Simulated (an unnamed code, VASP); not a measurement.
One calculation of Ti, two programs

```xyz
2
Lattice="2.9004 0.0000 0.0000 -1.4502 2.5119 0.0000 0.0000 0.0000 4.5451" Properties=species:S:1:pos:R:3 pbc="T T T"
Ti    0.0000    1.6746    1.1363
Ti    1.4502    0.8373    3.4088
```

Change from the starting cell: strain along c alone, the other axes held, atoms relaxed: -1.0 %.

Alike in both runs: task single point; functional PBEsol; k mesh 24 × 24 × 12; occupations gaussian, width 0.1 eV; no spin polarisation.

|  | VASP | unnamed code |
| --- | --- | --- |
| version | VASP 6.6.1 | unnamed code |
| potentials or method | VASP PAW PBE potentials, release 64 (Ti_sv) | scalar-relativistic, plane waves, PAW |
| plane-wave cutoff (eV) | 520 | 420 |
| valence electrons in the cell | 24 | 24 |

```csv
,VASP,unnamed code,unnamed code less VASP
gap on the k mesh at the Fermi level (eV),none,none,-
pressure (GPa),0.9,1.3,+0.40
"traceless stress, the component that is largest in VASP (GPa)",0.77,0.77,0.000
```

VASP's potentials were made for PBE, not for PBEsol. A gap of «none» marks a metal or a gap that the smearing closes.

Cost of the runs:

|  | VASP | unnamed code |
| --- | --- | --- |
| wall time | not given | 7 s |
| run on | 1 core | 1 thread |
| processor | Intel Xeon 8259CL | Intel Xeon 6975P-C (Granite Rapids) |
| launch command | `mpirun -np 1 vasp_std > vasp.out` | `dft run input.yaml --threads 1 --pin off --max-ram 2560MiB --backend cpu --events-out ev --progress --plain --runs-dir out` |

Each run was timed once on a shared host, so it is rough. A run may also have computed things that aren't shown. The unnamed code was a development build. These times show the scale of the cost.
